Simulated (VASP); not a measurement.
Set up this calculation in VASP 6.6.1, as the native input.

```
Task                   : single point
Functional             : PBE
Potentials or basis    : VASP PAW PBE potentials, release 64 (Al, Co)
Cutoff                 : 520 eV
k mesh                 : 22 × 22 × 22
Occupations            : gaussian, width 0.15 eV
Spin                   : no spin polarisation
Dipole correction      : no
Further INCAR settings : ALGO = Fast; EDIFF = 1e-07; NBANDS = 13
```

The structure of AlCo lies in POSCAR:

```
AlCo
1.0
    2.8519023960      0.0000000000      0.0000000000
    0.0000000000      2.8519023960      0.0000000000
    0.0000000000      0.0000000000      2.7093072762
Al Co
1 1
Direct
    0.0000000000      0.0000000000      0.0000000000
    0.5000000000      0.5000000000      0.5000000000
```

This cell differs from its parent crystal: strain +0.000 along x and y, -0.050 along z.

One way to write it, as run:

INCAR

```
SYSTEM = AlCo
PREC     = Accurate       ! precision mode
ENCUT    = 520            ! plane-wave cutoff, eV
EDIFF    = 1E-7           ! SCF threshold, eV
ISMEAR   = 0              ! smearing method
SIGMA    = 0.15           ! smearing width, eV
LREAL    = .False.        ! projectors in reciprocal space
LASPH    = .True.         ! aspherical terms in the spheres
NELM     = 60             ! most SCF steps
ALGO     = Fast           ! electronic algorithm
ISIF     = 2              ! what is computed and relaxed
LWAVE    = .False.        ! write WAVECAR
LCHARG   = .True.         ! write CHGCAR
GGA      = PE             ! functional
LELF     = .True.         ! ELF
LVHAR    = .True.       
NBANDS   = 13             ! bands
```

KPOINTS

```
regular mesh
0
Gamma
  22 22 22
  0 0 0
```

Potentials or basis: VASP PAW PBE potentials, release 64 (Al, Co).

Launch:

```console
$ cat potpaw_PBE.64/Al/POTCAR potpaw_PBE.64/Co/POTCAR > POTCAR
$ mpirun -np 1 vasp_std > vasp.out
```

It gave:

```json
{
  "Pressure": "10.4 GPa",
  "Band gap on the k mesh": "zero (bands 6 and 7 overlap by 2.70 eV)"
}
```

Caveat: the cell differs from its parent crystal (strain +0.000 along x and y, -0.050 along z); the cell stands under pressure; the run has no spin polarisation.

Run time: 2.4 min on 1 thread of AMD EPYC 9R45 96-Core Processor (Zen 5), on a shared host, peak memory 0.35 GiB.
